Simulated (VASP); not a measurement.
K2S, 3 atoms in the cell. It takes space group Fm-3m (No. 225, cubic). The conventional cell has a = 7.405 Å, b = 7.405 Å, c = 7.405 Å, α = 90.00°, β = 90.00°, γ = 90.00°. Within 4.2 Å of K (site symmetry -43m) lie 4 S at 3.21 Å and 6 K at 3.70 Å. S (site symmetry m-3m) has 8 K at 3.21 Å within 4.2 Å. 

| Property | Result |
| --- | --- |
| Program | VASP 6.6.1 |
| Task | single point |
| Functional | PBE-based global hybrid with 5 % exact exchange |
| Potentials or basis | VASP PAW PBE potentials, release 64 (K_sv, S) |
| Cutoff | 400 eV |
| k mesh | 4 × 4 × 4 |
| Occupations | gaussian, width 0.01 eV |
| Spin | no spin polarisation |
| Dipole correction | no |
| Grid for exact exchange (PRECFOCK) | Normal |
| Share of exact exchange | 0.05 |
| Further INCAR settings | ALGO = Normal; EDIFF = 1e-06; NBANDS = 19 |

Potentials or basis: VASP PAW PBE potentials, release 64 (K_sv, S).

The run is started by

```sh
$ cat potpaw_PBE.64/K_sv/POTCAR potpaw_PBE.64/S/POTCAR > POTCAR
$ cp INCAR.step1 INCAR
$ mpirun -np 1 vasp_std > vasp.out
$ cp INCAR.step2 INCAR
$ mpirun -np 1 vasp_std > vasp.out
```

Hardware: 1 thread of Oxide Virtual Turin-like Processor, on a shared host.

Problem. Estimate the wall time of this run.

Solution. It took 18 min on 1 thread of Oxide Virtual Turin-like Processor, on a shared host, peak memory 0.18 GiB. Counts: k points 8.
